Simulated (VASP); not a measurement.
# Br (I4/mmm) in VASP: a series of runs, part 2 of 2

VASP 6.6.1. The steps go on from the part before.

## (3) Single point, PBEsol

INCAR reads:

```
SYSTEM = Br
ALGO = Normal ; EDIFF = 1E-6
ENCUT = 500 ; GGA = PS
GGA_COMPAT = .FALSE. ; ISIF = 2
ISMEAR = -1 ; LASPH = .TRUE.
LCHARG = .FALSE. ; LREAL = .FALSE.
LWAVE = .FALSE. ; NBANDS = 10
NELM = 120 ; PREC = Accurate
SIGMA = 0.15
```

KPOINTS reads:

```
k-points
0
G
  10 10 10
  0 0 0
```

POSCAR reads:

```
Br
1.0
   -1.4067733759      1.4067733759      3.5855600352
    1.4067733759     -1.4067733759      3.5855600352
    1.4067733759      1.4067733759     -3.5855600352
Br
1
Direct
    0.0000000000      0.0000000000      0.0000000000
```

Potentials or basis: VASP PAW PBE potentials, release 64 (Br).

The run is started by

```sh
$ cat potpaw_PBE.64/Br/POTCAR > POTCAR
$ mpirun -np 1 vasp_std > vasp.out
```

Run time: 21 s. Hardware: 1 thread of Intel Xeon 8481C, shared host; peak memory 0.18 GiB.

It converged, with:

```yaml
Free_energy: -1.7291 eV
Pressure: 0.3 GPa
Band_gap_on_the_k_mesh: zero (an odd number of electrons rules out a gap without spin polarisation)
```

Stress tensor (GPa, compression positive):
```
0.38 0.00 0.00
0.00 0.38 0.00
0.00 0.00 0.13
```

Levels at points of the mesh, in eV from the Fermi level:
| k point | band 1 | band 2 | band 3 | band 4 | band 5 | band 6 |
| --- | --- | --- | --- | --- | --- | --- |
| (0.00, 0.00, 0.00) | -16.58 | -2.56 | 0.96 | 0.96 | 5.02 | 9.65 |
| (0.50, 0.00, 0.00) | -14.79 | -6.21 | -2.06 | 1.93 | 5.97 | 12.03 |
| (0.50, 0.50, 0.00) | -13.16 | -4.77 | -4.48 | -0.70 | 5.05 | 8.07 |
| (0.50, 0.50, 0.50) | -16.33 | -4.79 | 0.80 | 0.80 | 9.13 | 9.23 |

Caveat: the PAW data sets were made with another functional, which shifts forces and pressure a little; an odd number of electrons without spin polarisation forces a metal; a magnetic or distorted state may lie lower.

## (4) Single point, PBEsol

INCAR reads:

```
PREC = Accurate ; ENCUT = 500
EDIFF = 1E-6 ; ISMEAR = -1
SIGMA = 0.15 ; LREAL = False
LASPH = True ; NELM = 120
ALGO = Normal ; ISIF = 2
LWAVE = False ; LCHARG = False
GGA = PS ; NBANDS = 10
GGA_COMPAT = False
```

KPOINTS reads:

```
regular mesh
0
Gamma
  10 10 10
```

POSCAR reads:

```
Br
1.0
   -1.4047550211      1.4047550211      3.5842261305
    1.4047550211     -1.4047550211      3.5842261305
    1.4047550211      1.4047550211     -3.5842261305
Br
1
Direct
    0.0000000000      0.0000000000      0.0000000000
```

Potentials or basis: VASP PAW PBE potentials, release 64 (Br).

The run is started by

```sh
$ cat potpaw_PBE.64/Br/POTCAR > POTCAR
$ mpirun -np 1 vasp_std > vasp.out
```

OUTCAR:

```text
PREC = Accurate
   ENCUT = 500
   EDIFF = 1E-6
   ISMEAR = -1
   LREAL = False
   LASPH = True
   NELM = 120
   ISIF = 2
   GGA = PS

 ion  position               nearest neighbor table
   1  0.000  0.000  0.000-

  LATTYP: Found a body centered tetragonal cell.
 ALAT       =     2.8095100422
 C/A-ratio  =     2.5514955111

  Lattice vectors:

 A1 = (  -1.4047550211,   1.4047550211,   3.5842261305)
 A2 = (   1.4047550211,  -1.4047550211,   3.5842261305)
 A3 = (   1.4047550211,   1.4047550211,  -3.5842261305)

Analysis of symmetry for initial positions (statically):
=====================================================================
 Subroutine PRICEL returns:
 Original cell was already a primitive cell.

 Routine SETGRP: Setting up the symmetry group for a
 body centered tetragonal supercell.

 Subroutine GETGRP returns: Found 16 space group operations
 (whereof 16 operations were pure point group operations)
 out of a pool of 16 trial point group operations.

The static configuration has the point symmetry D_4h.

Analysis of symmetry for dynamics (positions and initial velocities):
=====================================================================
 Subroutine PRICEL returns:
 Original cell was already a primitive cell.

 Routine SETGRP: Setting up the symmetry group for a
 body centered tetragonal supercell.

 Subroutine GETGRP returns: Found 16 space group operations
 (whereof 16 operations were pure point group operations)
 out of a pool of 16 trial point group operations.

The dynamic configuration has the point symmetry D_4h.

 Subroutine INISYM returns: Found 16 space group operations
 (whereof 16 operations are pure point group operations),
 and found     1 'primitive' translations

----------------------------------------------------------------------------------------
[... 113 lines left out ...]
  Fermi-wavevector in a.u.,A,eV,Ry     =   1.027753  1.942171 14.371504  1.056276
  Thomas-Fermi vector in A             =   2.161714
   LORBIT       =      0    0 simple, 1 ext, 2 COOP (PROOUT), +10 PAW based schemes
   GGA     = PS    functional components
   LHFCALC =     F    Hartree Fock is set to
   AEXX    =    0.0000 exact exchange contribution
   IVDW    =     0    specifies the selected vdW correction
   LEPSILON=     F    determine dielectric tensor
   LRPA    =     F    only Hartree local field effects (RPA)
 non-spin polarized calculation
  energy-cutoff  :      500.00
  volume of cell :       28.29
 maximum number of plane-waves:       737
 NGX is ok and might be reduce to    30

 number of electron       6.9999999 magnetization

 Free energy of the ion-electron system (eV)
  ---------------------------------------------------
  ext. energy  EPLUGINS =         0.00000000
  ---------------------------------------------------
  free energy    TOTEN  =        -1.72886934 eV

  energy without entropy =       -1.68984024  energy(sigma->0) =       -1.70935479

 E-fermi :   1.7085     XC(G=0):  -8.9388

 val. band max:        1.6843878089   @ k =   0.1000   0.1000   0.0000
 cond. band min:       1.7096560728   @ k =   0.1000   0.1000   0.0000
 fundamental gap:      0.0252682639
 Fermi energy:         1.7084850789

 k-point     1 :       0.0000    0.0000    0.0000
  band No.  band energies     occupation
      1     -14.9033      2.00000
      2      -0.8717      2.00000
      3       2.6744      0.00319
      4       2.6744      0.00319
      5       6.7097      0.00000
      6      11.3491      0.00000
      7      11.9038      0.00000
      8      17.6712      0.00000
      9      17.6712      0.00000
     10      18.0458      0.00000
[... 287 lines left out ...]
 k-point    24 :       0.4000    0.3000    0.0000
  band No.  band energies     occupation
      1     -12.3320      2.00000
      2      -3.0909      2.00000
      3      -1.2439      2.00000
      4       0.0531      1.99997
      5       9.2773      0.00000
      6       9.8253      0.00000
      7      13.4300      0.00000
      8      16.2263      0.00000
      9      18.4627      0.00000
     10      19.9540      0.00000

 [... further k-points ...]

------------------------ aborting loop because EDIFF is reached ----------------------------------------

  FORCE on cell =-STRESS in cart. coord.  units (eV):
  Direction    XX          YY          ZZ          XY          YZ          ZX
  --------------------------------------------------------------------------------------
  -------------------------------------------------------------------------------------
  Total        0.1111642      0.1111642      0.0226768      0.0000000      0.0000000      0.0000000
  in kB        6.2953368      6.2953368      1.2842109      0.0000000      0.0000000      0.0000000
  external PRESSURE =       4.6249615 kB  Pullay stress =       0.0000000 kB

 VOLUME and BASIS-vectors are now :
 -----------------------------------------------------------------------------
  energy-cutoff  :      500.00
  volume of cell :       28.29
      direct lattice vectors                 reciprocal lattice vectors
    -1.404755021  1.404755021  3.584226130     0.000000000  0.355933948  0.139500127
     1.404755021 -1.404755021  3.584226130     0.355933948  0.000000000  0.139500127
     1.404755021  1.404755021 -3.584226130     0.355933948  0.355933948  0.000000000

 POSITION                                       TOTAL-FORCE (eV/Angst)
 -----------------------------------------------------------------------------------
      0.00000      0.00000      0.00000        -0.000000      0.000000      0.000000
 -----------------------------------------------------------------------------------
    total drift:                                0.000000      0.000000      0.000000

  FREE ENERGIE OF THE ION-ELECTRON SYSTEM (eV)
  ---------------------------------------------------
  free  energy   TOTEN  =        -1.7288693438 eV

  energy  without entropy=       -1.6898402390  energy(sigma->0) =       -1.70935479
```

OSZICAR:

```text
N       E                     dE             d eps       ncg     rms          rms(c)
DAV:   1     0.203075340531E+02    0.20308E+02   -0.27523E+03  2048   0.514E+02
DAV:   2    -0.903007571980E+00   -0.21211E+02   -0.20343E+02  2616   0.930E+01
DAV:   3    -0.176951608266E+01   -0.86651E+00   -0.85804E+00  2484   0.178E+01
DAV:   4    -0.177246903350E+01   -0.29530E-02   -0.29517E-02  2470   0.123E+00
DAV:   5    -0.177247753522E+01   -0.85017E-05   -0.85019E-05  2522   0.636E-02    0.709E+00
DAV:   6    -0.174177419036E+01    0.30703E-01   -0.19796E-02  2296   0.774E-01    0.433E+00
DAV:   7    -0.172901583380E+01    0.12758E-01   -0.39558E-02  2272   0.112E+00    0.143E-01
DAV:   8    -0.172886702055E+01    0.14881E-03   -0.12438E-03  2230   0.220E-01    0.543E-02
DAV:   9    -0.172886811716E+01   -0.10966E-05   -0.13378E-05  2564   0.263E-02    0.734E-03
DAV:  10    -0.172886921991E+01   -0.11028E-05   -0.24245E-06  2270   0.957E-03    0.693E-03
DAV:  11    -0.172886934379E+01   -0.12388E-06   -0.16704E-07  1236   0.251E-03
   1 F= -.17288693E+01 E0= -.17093548E+01  d E =-.390291E-01
```

stdout:

```text
POSCAR found type information on POSCAR Br
 POSCAR found :  1 types and       1 ions
 scaLAPACK will be used
 -----------------------------------------------------------------------------
|                                                                             |
|                                                                             |
|     You enforced a specific xc type in the INCAR file but a different       |
|     I HOPE YOU KNOW WHAT YOU ARE DOING!                                     |
|                                                                             |
 -----------------------------------------------------------------------------

 LDA part: xc-table for (Slater+PW92), standard interpolation
 POSCAR, INCAR and KPOINTS ok, starting setup
 FFT: planning ... GRIDC
 FFT: planning ... GRID_SOFT
 FFT: planning ... GRID
 WAVECAR not read
 entering main loop
```

It took 34 s on 1 thread of Intel Xeon (Emerald Rapids), shared host; peak memory 0.18 GiB.

What came out:

- Free energy: -1.7289 eV
- Pressure: 0.5 GPa
- Band gap on the k mesh: zero (an odd number of electrons rules out a gap without spin polarisation)

Caveat: the PAW data sets were made with another functional, which shifts forces and pressure a little; an odd number of electrons without spin polarisation forces a metal; a magnetic or distorted state may lie lower.

## (5) The runs side by side

| cell | gap on the mesh (eV) | pressure (GPa) |
| --- | --- | --- |
| a = 4.099 Å, angles 139.9, 139.9, 58.0°, 1 atom | none | 0.4 |
| a = 4.101 Å, angles 139.9, 139.9, 58.0°, 1 atom | none | 0.3 |
| a = 4.098 Å, angles 139.9, 139.9, 58.0°, 1 atom | none | 0.5 |

Alike in all rows: task single point; level PBEsol; potentials or basis VASP PAW PBE potentials, release 64 (Br); no spin polarisation; k mesh 10 × 10 × 10; cutoff (eV) 500; smearing fermi-dirac 0.15 eV.

Caveats: the PAW data sets were made with another functional, which shifts forces and pressure a little; an odd number of electrons without spin polarisation forces a metal; a magnetic or distorted state may lie lower.

Absolute energies hang on the potentials; compare differences alone.

The gap in the log of VASP goes by the Fermi energy; the results here count the filled bands.